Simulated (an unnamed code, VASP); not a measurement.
## Pd in VASP and in the unnamed code

INCAR

```
SYSTEM = Pd
  PREC = Accurate
  ENCUT = 520
  EDIFF = 1E-6
  ISMEAR = -1
  SIGMA = 0.05
  LREAL = .FALSE.
  LASPH = .TRUE.
  NELM = 150
  ALGO = Normal
  ISIF = 2
  LWAVE = .FALSE.
  LCHARG = .TRUE.
  ISPIN = 2
  MAGMOM = 0.387 0.387 0.395 0.395
  LORBIT = 11
  LMAXMIX = 4
  GGA = RP
  LELF = .TRUE.
  LVHAR = .TRUE.
  NBANDS = 32
```

File KPOINTS:

```
Automatic mesh
0
G
  14 14 4
  0 0 0
```

POSCAR

```
Pd
1.0
    2.8055079162      0.0000000000      0.0000000000
   -1.4027539581      2.4296411259      0.0000000000
    0.0000000000      0.0000000000      9.2794682030
Pd
4
Direct
    0.0000000000      0.0000000000      1.0000000000
    0.0000000000      0.0000000000      0.5000000000
    0.3333333333      0.6666666667      0.2500000000
    0.6666666667      0.3333333333      0.7500000000
```

Input for the unnamed code:

```yaml
crystal:
  lattice:
    - [2.8055079162, 0.0, 0.0]
    - [-1.4027539581, 2.4296411259, 0.0]
    - [0.0, 0.0, 9.279468203]
  atoms:
    - { symbol: Pd, position: [0.0, 0.0, 1.0], spin: 0.387 }
    - { symbol: Pd, position: [0.0, 0.0, 0.5], spin: 0.387 }
    - { symbol: Pd, position: [0.3333333333, 0.6666666667, 0.25], spin: 0.395 }
    - { symbol: Pd, position: [0.6666666667, 0.3333333333, 0.75], spin: 0.395 }
hamiltonian:
  xc: rpbe
  pseudopotentials:
    kind: paw
    paw:
      Pd: "pseudopotentials/Pd.paw"
basis:
  ecutwfc: 420
  fft_grid_basis: typed
kpoints:
  mp_grid: { grid: [14, 14, 4], shift: [0, 0, 0] }
magnetization:
  spin_polarized: true
scf:
  occupations: { method: fermi_dirac, width: 0.05 }
  lower_state_search: "off"
output:
  stress: true
  write_density: true
  write_potential: true
  elf: true
  volumetric_format: npy
```

Alike in both runs: task single point; functional RPBE; k mesh 14 × 14 × 4; occupations fermi-dirac, width 0.05 eV; collinear spin.

```csv
,VASP,unnamed code
version,VASP 6.6.1,unnamed code
potentials or method,"VASP PAW PBE potentials, release 64 (Pd)","plane waves (420 eV) with PAW, scalar-relativistic"
plane-wave cutoff (eV),520,420
valence electrons in the cell,40,72
```

```csv
,VASP,unnamed code,unnamed code less VASP
pressure (GPa),0.0,0.3,+0.22
"traceless stress, the component that is largest in VASP (GPa)",-0.63,-0.61,+0.013
net moment per atom (μB),0.39,0.39,0.000
size of the moment on the site where the two differ most (μB),0.38,0.39,+0.009
```

VASP's potentials were made for PBE, not for RPBE. Site moments also hang on the region over which each program counts them. VASP's potentials hold 40 valence electrons a cell and the unnamed code's 72, so a difference there can come from the potentials and not from the codes.
